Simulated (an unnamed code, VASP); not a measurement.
# LiF in VASP and in the unnamed code

INCAR

```
PREC = Accurate
ENCUT = 750
EDIFF = 1E-6
ISMEAR = 0
SIGMA = 0.02
LREAL = F
LASPH = T
NELM = 120
ALGO = Normal
ISIF = 2
LWAVE = F
LCHARG = F
GGA = PE
NBANDS = 12
GGA_COMPAT = F
```

KPOINTS

```
regular mesh
0
Gamma
  10 10 10
```

File POSCAR:

```
LiF
1.0
    0.0000000000      2.0539768772      2.0539768772
    2.0539768772      0.0000000000      2.0539768772
    2.0539768772      2.0539768772      0.0000000000
Li F
1 1
Direct
    0.0000000000      0.0000000000      0.0000000000
    0.5000000000      0.5000000000      0.5000000000
```

Input for the unnamed code:

```yaml
crystal:
  lattice:
    - [0.0, 2.0539768772, 2.0539768772]
    - [2.0539768772, 0.0, 2.0539768772]
    - [2.0539768772, 2.0539768772, 0.0]
  atoms:
    - { symbol: Li, position: [0.0, 0.0, 0.0] }
    - { symbol: F, position: [0.5, 0.5, 0.5] }
basis:
  ecutwfc: 420
kpoints:
  mp_grid: { grid: [10, 10, 10] }
hamiltonian:
  xc: pbe
  pseudopotentials: { kind: paw }
scf:
  occupations: { method: gaussian, width: 0.02 }
output:
  forces: true
  stress: true
  eigenvalues: true
```

Alike in both runs: task single point; functional PBE; k mesh 10 × 10 × 10; occupations gaussian, width 0.02 eV; no spin polarisation.

|  | VASP | unnamed code |
| --- | --- | --- |
| version | VASP 6.6.1 | unnamed code |
| potentials or method | VASP PAW PBE potentials, release 64 (Li_sv, F) | scalar-relativistic, plane waves, PAW |
| plane-wave cutoff (eV) | 750 | 420 |
| valence electrons in the cell | 10 | 10 |

```csv
,VASP,unnamed code,unnamed code less VASP
gap on the k mesh at the Fermi level (eV),8.57,8.58,+0.013
least direct gap on the mesh (eV),8.57,8.58,+0.013
pressure (GPa),-2.5,-1.9,+0.65
```

With one functional, cell and mesh, what is left measures potentials, basis and numerics.

Run times:

- unnamed code: 0.59 s of wall time on 1 thread of an Arm Neoverse V2, started by `dft run input.yaml --threads 1 --pin off --max-ram 3072MiB --backend cpu --events-out ev --progress --plain --runs-dir out`.

Each run was timed once on a host shared with other jobs, which can slow it. A time includes anything else that the run computed. The unnamed code was a development build. These times show the scale of the cost.
